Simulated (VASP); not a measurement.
# CoO (R3m) in VASP: further runs

Runs on CoO. Level: PBEsol+U. Tasks: single point.

Everything below comes from runs of VASP 6.6.1. Logs are shortened: lines on timing, memory, paths and dates and some standing lists are left out, and cuts for length are marked.

## 1. The cell of the first run

Symmetry: R3m, No. 160, trigonal system. Conventional cell: a = 3.204 Å, b = 3.204 Å, c = 7.699 Å, α = 90.00°, β = 90.00°, γ = 120.00°. Within 2.5 Å of Co (site symmetry 3m) lie 4 O at 1.91 to 1.96 Å. O (site symmetry 3m) has 4 Co at 1.91 to 1.96 Å within 2.5 Å.

## 2. Single point, PBEsol+U, collinear spin, ferromagnetic start

File POSCAR:

```
CoO
1.0
    1.6022198417      0.9250420569      2.5664708903
   -1.6022198417      0.9250420569      2.5664708903
    0.0000000000     -1.8500841138      2.5664708903
Co O
1 1
Direct
    0.9989783200      0.9989783200      0.9989783200
    0.7510210300      0.7510210300      0.7510210300
```

File INCAR.step1:

```
SYSTEM = CoO
  PREC = Accurate
  ENCUT = 520
  EDIFF = 1E-7
  ISMEAR = -1
  SIGMA = 0.05
  LREAL = .False.
  LASPH = .True.
  NELM = 150
  ALGO = Normal
  ISIF = 2
  LWAVE = .False.
  LCHARG = .True.
  ISPIN = 2
  MAGMOM = 2 0
  LMAXMIX = 4
  LDAU = .True.
  LDAUTYPE = 2
  LDAUL = 2 -1
  LDAUU = 2 0
  LDAUJ = 0 0
  LDAUPRINT = 1
  GGA = PS
  NBANDS = 18
```

File KPOINTS.step1:

```
regular mesh
0
Gamma
  10 10 10
  0 0 0
```

File INCAR.step2:

```
SYSTEM = CoO
  PREC = Accurate
  ENCUT = 520
  EDIFF = 1E-7
  ISMEAR = -5
  SIGMA = 0.05
  LREAL = .False.
  LASPH = .True.
  NELM = 150
  ALGO = Normal
  ISIF = 2
  LWAVE = .False.
  LCHARG = .False.
  ISPIN = 2
  MAGMOM = 2 0
  LORBIT = 11
  LMAXMIX = 4
  LDAU = .True.
  LDAUTYPE = 2
  LDAUL = 2 -1
  LDAUU = 2 0
  LDAUJ = 0 0
  LDAUPRINT = 1
  GGA = PS
  NBANDS = 18
  NEDOS = 2001
  ICHARG = 11
```

File KPOINTS.step2:

```
regular mesh
0
Gamma
  15 15 15
  0 0 0
```

Potentials or basis: VASP PAW PBE potentials, release 64 (Co, O).

Started as:

```
cat potpaw_PBE.64/Co/POTCAR potpaw_PBE.64/O/POTCAR > POTCAR
cp INCAR.step1 INCAR
cp KPOINTS.step1 KPOINTS
mpirun -np 1 vasp_std > vasp.out
cp INCAR.step2 INCAR
cp KPOINTS.step2 KPOINTS
mpirun -np 1 vasp_std > vasp.out
```

OUTCAR:

```text
SYSTEM = CoO
   PREC = Accurate
   ENCUT = 520
   EDIFF = 1E-7
   ISMEAR = -5
   LREAL = .False.
   LASPH = .True.
   NELM = 150
   ISIF = 2
   ISPIN = 2
   LORBIT = 11
   GGA = PS
   ICHARG = 11

 ion  position               nearest neighbor table
   1  0.999  0.999  0.999-   2 1.91   2 1.96   2 1.96   2 1.96
   2  0.751  0.751  0.751-   1 1.91   1 1.96   1 1.96   1 1.96

  LATTYP: Found a trigonal (rhomboedric) cell.
 ALAT       =     3.1637926700
 COS(alpha) =     0.4870699110

  Lattice vectors:

 A1 = (   1.6022198417,   0.9250420569,   2.5664708903)
 A2 = (  -1.6022198417,   0.9250420569,   2.5664708903)
 A3 = (   0.0000000000,  -1.8500841138,   2.5664708903)

Analysis of symmetry for initial positions (statically):
=====================================================================
 Subroutine PRICEL returns:
 Original cell was already a primitive cell.

 Routine SETGRP: Setting up the symmetry group for a
 trigonal (rhombohedral) supercell.

 Subroutine GETGRP returns: Found  6 space group operations
 (whereof  6 operations were pure point group operations)
 out of a pool of 12 trial point group operations.

The static configuration has the point symmetry C_3v.

Analysis of symmetry for dynamics (positions and initial velocities):
=====================================================================
 Subroutine PRICEL returns:
 Original cell was already a primitive cell.

 Routine SETGRP: Setting up the symmetry group for a
 trigonal (rhombohedral) supercell.

 Subroutine GETGRP returns: Found  6 space group operations
 (whereof  6 operations were pure point group operations)
 out of a pool of 12 trial point group operations.

The dynamic configuration has the point symmetry C_3v.

Analysis of structural, dynamic, and magnetic symmetry:
=====================================================================
 Subroutine PRICEL returns:
 Original cell was already a primitive cell.

 Routine SETGRP: Setting up the symmetry group for a
 trigonal (rhombohedral) supercell.

 Subroutine GETGRP returns: Found  6 space group operations
 (whereof  6 operations were pure point group operations)
 out of a pool of 12 trial point group operations.

The overall configuration has the point symmetry C_3v.

 Subroutine INISYM returns: Found  6 space group operations
 (whereof  6 operations are pure point group operations),
 and found     1 'primitive' translations

----------------------------------------------------------------------------------------

                                     Primitive cell

  volume of cell :      22.8229

  direct lattice vectors                    reciprocal lattice vectors
     1.602219842  0.925042057  2.566470890     0.312067038  0.180171988  0.129880037
    -1.602219842  0.925042057  2.566470890    -0.312067038  0.180171988  0.129880037
     0.000000000 -1.850084114  2.566470890     0.000000000 -0.360343977  0.129880037

  length of vectors
     3.163792670  3.163792670  3.163792670     0.383036037  0.383036037  0.383036037

  position of ions in fractional coordinates (direct lattice)
     0.998978320  0.998978320  0.998978320
     0.751021030  0.751021030  0.751021030

  ion indices of the primitive-cell ions
   primitive index   ion index
                 1           1
[... 68 lines left out ...]
   ICHARG =     11    charge: 1-file 2-atom 10-const
   ISPIN  =      2    spin polarized calculation?
   LNONCOLLINEAR =      F non collinear calculations
   LSORBIT =      F    spin-orbit coupling
   LASPH  =      T    aspherical Exc in radial PAW
   ENCUT  =  520.0 eV  38.22 Ry    6.18 a.u.   5.88  5.88  5.88*2*pi/ulx,y,z
   NELM   =    150;   NELMIN=  2; NELMDL=  0     # of ELM steps
   EDIFF  = 0.1E-06   stopping-criterion for ELM
   LREAL  =      F    real-space projection
   EDIFFG = 0.1E-05   stopping-criterion for IOM
   NSW    =      0    number of steps for IOM
   IBRION =     -1    ionic relax: 0-MD 1-quasi-New 2-CG
   NFREE  =      0    steps in history (QN), initial steepest desc. (CG)
   ISIF   =      2    stress and relaxation
   ISYM   =      2    0-nonsym 1-usesym 2-fastsym
   POTIM  = 0.5000    time-step for ionic-motion
   TEBEG  =    0.0;   TEEND  =   0.0 temperature during run
   PSTRESS=    0.0 pullay stress
   NELECT =      15.0000    total number of electrons
   NUPDOWN=      -1.0000    fix difference up-down
   EMIN   =  10.00;   EMAX   =-10.00  energy-range for DOS
   EFERMI =   0.00;   METHOD = LEGACY
   ISMEAR =    -5;   SIGMA  =   0.05  broadening in eV -4-tet -1-fermi 0-gaus
   EFERMI_NEDOS =   21; number of points for ismear=-14 and -15
   IALGO  =     38    algorithm
   IMIX   =      4    mixing-type and parameters
     AMIX     =   0.40;   BMIX     =  1.00
     AMIX_MAG =   1.60;   BMIX_MAG =  1.00
  volume/ion in A,a.u.               =      11.41        77.01
  Fermi-wavevector in a.u.,A,eV,Ry     =   1.423360  2.689761 27.564786  2.025955
  Thomas-Fermi vector in A             =   2.543966
   LORBIT       =     11    0 simple, 1 ext, 2 COOP (PROOUT), +10 PAW based schemes
 LDA+U is selected, type is set to LDAUTYPE =  2
   angular momentum for each species LDAUL =     2   -1
   U (eV)           for each species LDAUU =   2.0  0.0
   J (eV)           for each species LDAUJ =   0.0  0.0
   GGA     = PS    functional components
   LHFCALC =     F    Hartree Fock is set to
   AEXX    =    0.0000 exact exchange contribution
   IVDW    =     0    specifies the selected vdW correction
   LEPSILON=     F    determine dielectric tensor
   LRPA    =     F    only Hartree local field effects (RPA)
 spin polarized calculation
 Fermi weights with tetrahedron method with Bloechl corrections
  energy-cutoff  :      520.00
  volume of cell :       22.82
 maximum number of plane-waves:       625

atom =   1  type =  1  l = 2

 onsite density matrix

spin component  1

  0.9748  0.0000  0.0000  0.0074 -0.0000
  0.0000  0.9723 -0.0000  0.0000  0.0074
  0.0000 -0.0000  0.9794  0.0000 -0.0000
  0.0074  0.0000  0.0000  0.9723  0.0000
 -0.0000  0.0074 -0.0000  0.0000  0.9748

spin component  2

  0.4308 -0.0000  0.0000 -0.3517 -0.0000
 -0.0000  0.6550  0.0000 -0.0000 -0.3517
  0.0000  0.0000  0.1875  0.0000 -0.0000
 -0.3517 -0.0000  0.0000  0.6550 -0.0000
 -0.0000 -0.3517 -0.0000 -0.0000  0.4308

 occupancies and eigenvectors

  o =  0.1738  v =  0.0000  0.0000  0.0000  0.0000  0.0000  0.0000  0.5900  0.0000  0.0000  0.8074      0.0000  0.0000  0.0000  0.0000  0.0000  0.0000  0.0000  0.0000  0.0000  0.0000
  o =  0.1738  v =  0.0000  0.0000  0.0000  0.0000  0.0000 -0.8074  0.0000  0.0000 -0.5900 -0.0000      0.0000  0.0000  0.0000  0.0000  0.0000  0.0000  0.0000  0.0000  0.0000  0.0000
  o =  0.1875  v =  0.0000  0.0000  0.0000  0.0000  0.0000  0.0000  0.0000 -1.0000  0.0000  0.0000      0.0000  0.0000  0.0000  0.0000  0.0000  0.0000  0.0000  0.0000  0.0000  0.0000
  o =  0.9121  v =  0.0000  0.0000  0.0000  0.0000  0.0000  0.0000 -0.8074 -0.0000  0.0000  0.5900      0.0000  0.0000  0.0000  0.0000  0.0000  0.0000  0.0000  0.0000  0.0000  0.0000
  o =  0.9121  v =  0.0000  0.0000  0.0000  0.0000  0.0000  0.5900  0.0000  0.0000 -0.8074 -0.0000      0.0000  0.0000  0.0000  0.0000  0.0000  0.0000  0.0000  0.0000  0.0000  0.0000
  o =  0.9661  v =  0.0000 -0.7651  0.0000  0.0000  0.6439  0.0000  0.0000  0.0000  0.0000  0.0000      0.0000  0.0000  0.0000  0.0000  0.0000  0.0000  0.0000  0.0000  0.0000  0.0000
  o =  0.9661  v = -0.6439  0.0000  0.0000  0.7651 -0.0000  0.0000  0.0000  0.0000  0.0000  0.0000      0.0000  0.0000  0.0000  0.0000  0.0000  0.0000  0.0000  0.0000  0.0000  0.0000
  o =  0.9794  v =  0.0000  0.0000  1.0000 -0.0000  0.0000  0.0000  0.0000  0.0000  0.0000  0.0000      0.0000  0.0000  0.0000  0.0000  0.0000  0.0000  0.0000  0.0000  0.0000  0.0000
  o =  0.9810  v =  0.0000  0.6439 -0.0000  0.0000  0.7651  0.0000  0.0000  0.0000  0.0000  0.0000      0.0000  0.0000  0.0000  0.0000  0.0000  0.0000  0.0000  0.0000  0.0000  0.0000
  o =  0.9810  v = -0.7651 -0.0000 -0.0000 -0.6439  0.0000  0.0000  0.0000  0.0000  0.0000  0.0000      0.0000  0.0000  0.0000  0.0000  0.0000  0.0000  0.0000  0.0000  0.0000  0.0000

 number of electron      15.0000010 magnetization       2.9578942

 Free energy of the ion-electron system (eV)
  ---------------------------------------------------
  ext. energy  EPLUGINS =         0.00000000
  ---------------------------------------------------
  free energy    TOTEN  =       -13.21569456 eV

  energy without entropy =      -13.21569456  energy(sigma->0) =      -13.21569456

 E-fermi :   5.7607     XC(G=0): -11.4149

 val. band max:        5.7719358695   @ k =   0.0000   0.0000   0.0000
 cond. band min:       5.7221956879   @ k =  -0.4000  -0.4667   0.1333
 fundamental gap:     -0.0497401816
 Fermi energy:         5.7607420867

 spin component 1

 k-point     1 :       0.0000    0.0000    0.0000
  band No.  band energies     occupation
      1     -13.7983      1.00000
      2      -0.7566      1.00000
      3      -0.6873      1.00000
      4      -0.6873      1.00000
      5       2.9218      1.00000
      6       2.9218      1.00000
[... 1001 lines left out ...]
     17      30.1228      0.00000
     18      30.4155      0.00000

 [... further k-points ...]

------------------------ aborting loop because EDIFF is reached ----------------------------------------

  FORCE on cell =-STRESS in cart. coord.  units (eV):
  Direction    XX          YY          ZZ          XY          YZ          ZX
  --------------------------------------------------------------------------------------
  -------------------------------------------------------------------------------------
  Total       -0.0422295     -0.0422295      0.8487098     -0.0000000      0.0000000      0.0000000
  in kB       -2.9645263     -2.9645263     59.5797429     -0.0000000      0.0000000      0.0000000
  external PRESSURE =      17.8835634 kB  Pullay stress =       0.0000000 kB

 VOLUME and BASIS-vectors are now :
 -----------------------------------------------------------------------------
  energy-cutoff  :      520.00
  volume of cell :       22.82
      direct lattice vectors                 reciprocal lattice vectors
     1.602219842  0.925042057  2.566470890     0.312067038  0.180171988  0.129880037
    -1.602219842  0.925042057  2.566470890    -0.312067038  0.180171988  0.129880037
     0.000000000 -1.850084114  2.566470890     0.000000000 -0.360343977  0.129880037

 POSITION                                       TOTAL-FORCE (eV/Angst)
 -----------------------------------------------------------------------------------
      0.00000      0.00000      7.69155         0.000000      0.000000      0.344038
      0.00000      0.00000      5.78242         0.000000      0.000000     -0.344038
 -----------------------------------------------------------------------------------
    total drift:                                0.000000      0.000000     -0.000079

  FREE ENERGIE OF THE ION-ELECTRON SYSTEM (eV)
  ---------------------------------------------------
  free  energy   TOTEN  =       -13.2156945636 eV

  energy  without entropy=      -13.2156945636  energy(sigma->0) =      -13.21569456

 total charge

# of ion       s       p       d       tot
------------------------------------------
    1        0.361   0.462   7.202   8.024
    2        1.543   3.460   0.000   5.003
--------------------------------------------------
tot          1.904   3.922   7.202  13.027

 magnetization (x)

# of ion       s       p       d       tot
------------------------------------------
    1        0.020   0.058   2.531   2.609
    2        0.018   0.239   0.000   0.257
--------------------------------------------------
tot          0.038   0.297   2.531   2.866
```

Wall time 2 min (1 thread of AMD EPYC 9R45 (Zen 5), shared host); peak memory 0.28 GiB.

What came out:

- Net moment: 2.96 μB per cell
- Site moments: Co +2.61; O +0.26 μB
- Valence electrons inside the program's atomic spheres: Co 8.02; O 5.00

Eigenvalues of the final occupation matrices:
| site | spin | trace | eigenvalues |
| --- | --- | --- | --- |
| site 1 d | 1 | 4.87 | 0.97 0.97 0.98 0.98 0.98 |
| site 1 d | 2 | 2.36 | 0.17 0.17 0.19 0.91 0.91 |

Caveat: the PAW data sets were made with another functional, which shifts forces and pressure a little; a cell with one magnetic atom can't hold antiferromagnetic order, which such compounds often take. The state reached can hang on the start; a lower one may exist.

## 3. Single point, PBEsol+U, collinear spin, ferromagnetic start

POSCAR is that of step 2.

File INCAR.step1:

```
PREC = Accurate
ENCUT = 520
EDIFF = 1E-7
ISMEAR = -1
SIGMA = 0.05
LREAL = F
LASPH = T
NELM = 150
ALGO = Normal
ISIF = 2
LWAVE = F
LCHARG = T
ISPIN = 2
MAGMOM = 2 0
LMAXMIX = 4
LDAU = T
LDAUTYPE = 2
LDAUL = 2 -1
LDAUU = 4 0
LDAUJ = 0 0
LDAUPRINT = 1
GGA = PS
NBANDS = 18
```

File KPOINTS.step1:

```
Automatic mesh
0
Gamma
  10 10 10
```

File INCAR.step2:

```
PREC = Accurate
ENCUT = 520
EDIFF = 1E-7
ISMEAR = -5
SIGMA = 0.05
LREAL = F
LASPH = T
NELM = 150
ALGO = Normal
ISIF = 2
LWAVE = F
LCHARG = F
ISPIN = 2
MAGMOM = 2 0
LORBIT = 11
LMAXMIX = 4
LDAU = T
LDAUTYPE = 2
LDAUL = 2 -1
LDAUU = 4 0
LDAUJ = 0 0
LDAUPRINT = 1
GGA = PS
NEDOS = 1001
ICHARG = 11
```

File KPOINTS.step2:

```
Automatic mesh
0
Gamma
  15 15 15
```

Potentials or basis: VASP PAW PBE potentials, release 64 (Co, O).

Started as:

```
cat potpaw_PBE.64/Co/POTCAR potpaw_PBE.64/O/POTCAR > POTCAR
cp INCAR.step1 INCAR
cp KPOINTS.step1 KPOINTS
mpirun -np 1 vasp_std > vasp.out
cp INCAR.step2 INCAR
cp KPOINTS.step2 KPOINTS
mpirun -np 1 vasp_std > vasp.out
```

Run time: 97 s. Hardware: 1 thread of AMD EPYC 9R45 (Zen 5), shared host; peak memory 0.24 GiB.

It converged, with:

```yaml
Net_moment: 3.00 μB per cell
Site_moments: Co +2.71; O +0.19 μB
Valence_electrons_inside_the_program's_atomic_spheres: Co 8.04; O 5.02
```

Levels at points of the mesh, in eV from the valence-band top:
Spin up:
| k point | band 7 | band 8 | band 9 | band 10 | band 11 | band 12 |
| --- | --- | --- | --- | --- | --- | --- |
| (0.00, 0.00, 0.00) | -0.10 | -0.10 | 0.00 | 0.49 | 14.26 | 14.26 |
Spin down:
```tsv
k point	band 4	band 5	band 6	band 7	band 8	band 9
(0.00, 0.00, 0.00)	-3.78	-1.83	-1.83	1.22	4.37	4.37
```

Eigenvalues of the final occupation matrices:
```tsv
site	spin	trace	eigenvalues
site 1 d	1	4.93	0.97 0.97 0.99 0.99 1.00
site 1 d	2	2.29	0.12 0.12 0.14 0.95 0.95
```

Caveat: the PAW data sets were made with another functional, which shifts forces and pressure a little; a cell with one magnetic atom can't hold antiferromagnetic order, which such compounds often take.

## 4. Single point, PBEsol+U, collinear spin, ferromagnetic start

POSCAR is that of step 3.

File INCAR.step1:

```
  ALGO = Normal
  EDIFF = 1E-6
  ENCUT = 520
  GGA = PS
  ISIF = 2
  ISMEAR = -1
  ISPIN = 2
  LASPH = T
  LCHARG = T
  LDAU = T
  LDAUJ = 0 0
  LDAUL = 2 -1
  LDAUPRINT = 1
  LDAUTYPE = 2
  LDAUU = 5 0
  LMAXMIX = 4
  LREAL = F
  LWAVE = F
  MAGMOM = 2 0
  NBANDS = 18
  NELM = 150
  PREC = Accurate
  SIGMA = 0.05
```

File KPOINTS.step1:

```
k-points
0
Gamma
  10 10 10
```

File INCAR.step2:

```
  ALGO = Normal
  EDIFF = 1E-6
  ENCUT = 520
  GGA = PS
  ICHARG = 11
  ISIF = 2
  ISMEAR = -5
  ISPIN = 2
  LASPH = T
  LCHARG = F
  LDAU = T
  LDAUJ = 0 0
  LDAUL = 2 -1
  LDAUPRINT = 1
  LDAUTYPE = 2
  LDAUU = 5 0
  LMAXMIX = 4
  LORBIT = 11
  LREAL = F
  LWAVE = F
  MAGMOM = 2 0
  NEDOS = 2001
  NELM = 150
  PREC = Accurate
  SIGMA = 0.05
```

File KPOINTS.step2:

```
k-points
0
Gamma
  15 15 15
```

Started as:

```
cat potpaw_PBE.64/Co/POTCAR potpaw_PBE.64/O/POTCAR > POTCAR
cp INCAR.step1 INCAR
cp KPOINTS.step1 KPOINTS
mpirun -np 1 vasp_std > vasp.out
cp INCAR.step2 INCAR
cp KPOINTS.step2 KPOINTS
mpirun -np 1 vasp_std > vasp.out
```

Run time: 89 s. Hardware: 1 thread of AMD EPYC 9R45 (Zen 5), shared host; peak memory 0.24 GiB.

Results (log left out):

| Item | Value |
| --- | --- |
| Net moment | 3.00 μB per cell |
| Site moments | Co +2.76; O +0.16 μB |
| Valence electrons inside the program's atomic spheres | Co 8.05; O 5.03 |

Levels at points of the mesh, in eV from the valence-band top:
Spin up:
| k point | band 6 | band 7 | band 8 | band 9 | band 10 | band 11 | band 12 |
| --- | --- | --- | --- | --- | --- | --- | --- |
| (0.00, 0.00, 0.00) | -3.91 | -0.10 | -0.10 | 0.00 | 0.68 | 14.43 | 14.43 |
Spin down:
| k point | band 2 | band 3 | band 4 | band 5 | band 6 | band 7 | band 8 | band 9 | band 10 | band 11 |
| --- | --- | --- | --- | --- | --- | --- | --- | --- | --- | --- |
| (0.00, 0.00, 0.00) | -3.52 | -3.47 | -3.47 | -2.17 | -2.17 | 1.40 | 4.87 | 4.87 | 4.93 | 15.03 |

Eigenvalues of the final occupation matrices:
```tsv
site	spin	trace	eigenvalues
site 1 d	1	4.96	0.98 0.98 1.00 1.00 1.00
site 1 d	2	2.27	0.11 0.11 0.12 0.96 0.96
```

Caveat: the PAW data sets were made with another functional, which shifts forces and pressure a little; a cell with one magnetic atom can't hold antiferromagnetic order, which such compounds often take. The state reached can hang on the start; a lower one may exist.

## 5. Single point, PBEsol+U, collinear spin, ferromagnetic start

POSCAR is that of step 4.

File INCAR.step1:

```
  PREC = Accurate
  ENCUT = 520
  EDIFF = 1E-6
  ISMEAR = -1
  SIGMA = 0.05
  LREAL = F
  LASPH = T
  NELM = 150
  ALGO = Normal
  ISIF = 2
  LWAVE = F
  LCHARG = T
  ISPIN = 2
  MAGMOM = 2 0
  LMAXMIX = 4
  LDAU = T
  LDAUTYPE = 2
  LDAUL = 2 -1
  LDAUU = 6 0
  LDAUJ = 0 0
  LDAUPRINT = 1
  GGA = PS
  NBANDS = 18
```

File KPOINTS.step1:

```
Automatic mesh
0
Gamma
  10 10 10
```

File INCAR.step2:

```
  PREC = Accurate
  ENCUT = 520
  EDIFF = 1E-6
  ISMEAR = -5
  SIGMA = 0.05
  LREAL = F
  LASPH = T
  NELM = 150
  ALGO = Normal
  ISIF = 2
  LWAVE = F
  LCHARG = F
  ISPIN = 2
  MAGMOM = 2 0
  LORBIT = 11
  LMAXMIX = 4
  LDAU = T
  LDAUTYPE = 2
  LDAUL = 2 -1
  LDAUU = 6 0
  LDAUJ = 0 0
  LDAUPRINT = 1
  GGA = PS
  NBANDS = 18
  NEDOS = 2001
  ICHARG = 11
```

File KPOINTS.step2:

```
Automatic mesh
0
Gamma
  15 15 15
```

Started as:

```
cat potpaw_PBE.64/Co/POTCAR potpaw_PBE.64/O/POTCAR > POTCAR
cp INCAR.step1 INCAR
cp KPOINTS.step1 KPOINTS
mpirun -np 1 vasp_std > vasp.out
cp INCAR.step2 INCAR
cp KPOINTS.step2 KPOINTS
mpirun -np 1 vasp_std > vasp.out
```

Wall time 1.8 min (1 thread of AMD EPYC 9R45 (Zen 5), shared host); peak memory 0.28 GiB.

The run converged. Its results:

- Net moment: 3.00 μB per cell
- Site moments: Co +2.80; O +0.13 μB
- Valence electrons inside the program's atomic spheres: Co 8.06; O 5.03

Levels at points of the mesh, in eV from the valence-band top:
Spin up:
| k point | band 7 | band 8 | band 9 | band 10 | band 11 | band 12 |
| --- | --- | --- | --- | --- | --- | --- |
| (0.00, 0.00, 0.00) | -0.09 | -0.09 | 0.00 | 0.87 | 14.60 | 14.60 |
Spin down:
```tsv
k point	band 3	band 4	band 5	band 6	band 7	band 8	band 9	band 10
(0.00, 0.00, 0.00)	-3.17	-3.17	-2.52	-2.52	1.57	5.37	5.37	5.42
```

Eigenvalues of the final occupation matrices:
| site | spin | trace | eigenvalues |
| --- | --- | --- | --- |
| site 1 d | 1 | 4.99 | 0.98 0.98 1.01 1.01 1.01 |
| site 1 d | 2 | 2.25 | 0.10 0.10 0.11 0.97 0.97 |

Caveat: the PAW data sets were made with another functional, which shifts forces and pressure a little; a cell with one magnetic atom can't hold antiferromagnetic order, which such compounds often take. The state reached can hang on the start; a lower one may exist.

## 6. The runs side by side

```csv
U,moment (μB)
Co d U = 2.0 eV,2.96
Co d U = 4.0 eV,3.00
Co d U = 5.0 eV,3.00
Co d U = 6.0 eV,3.00
```

Alike in all rows: task single point; level PBEsol+U; potentials or basis VASP PAW PBE potentials, release 64 (Co, O); spin collinear, ferromagnetic start; cell as given; k mesh 10 × 10 × 10; cutoff (eV) 520; smearing fermi-dirac 0.05 eV.

Caveats: the PAW data sets were made with another functional, which shifts forces and pressure a little; a cell with one magnetic atom can't hold antiferromagnetic order, which such compounds often take.

Absolute energies hang on the potentials; compare differences alone.
